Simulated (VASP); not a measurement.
Input of a VASP 6.6.1 run:

Contents of INCAR:

```
SYSTEM = Si
  ALGO = Normal
  EDIFF = 1E-6
  ENCUT = 520
  GGA = CA
  ISIF = 2
  ISMEAR = 0
  LASPH = .TRUE.
  LCHARG = .FALSE.
  LREAL = .FALSE.
  LWAVE = .FALSE.
  NBANDS = 16
  NELM = 60
  PREC = Accurate
  SIGMA = 0.15
```

The input KPOINTS:

```
k-points
0
G
  26 26 6
  0 0 0
```

File POSCAR:

```
Si
1.0
   -2.6084914272      0.0000000000      0.0000000000
   -1.3042457136     -2.2590198415      0.0000000000
    0.0000000000      0.0000000000     11.3830448238
Si
4
Direct
    0.0000000000      0.0000000000      0.7596969312
    0.0000000000      0.0000000000      0.1085281330
    0.0000000000      0.0000000000      0.3255843991
    0.0000000000      0.0000000000      0.5426406652
```

Potentials or basis: VASP PAW LDA potentials, release 64 (Si).

The run is started by

```bash
$ cat potpaw_LDA.64/Si/POTCAR > POTCAR
$ mpirun -np 1 vasp_std > vasp.out
```

(1) Estimate the band gap on the k mesh.

(2) Predict the pressure.

(3) What does it give for the largest force?

Answers

(1) zero (bands 8 and 9 overlap by 6.85 eV).

(2) -2.4 GPa.

(3) 0.095 eV/Å.

Caveat: the cell differs from its parent crystal (the distance across one plane changed).

Timing: the LDA single point behind this (4 atoms in its input) needed 3.3 min of wall time on one MPI rank of AMD EPYC 9R14 (Zen 4). The host was shared with other jobs.
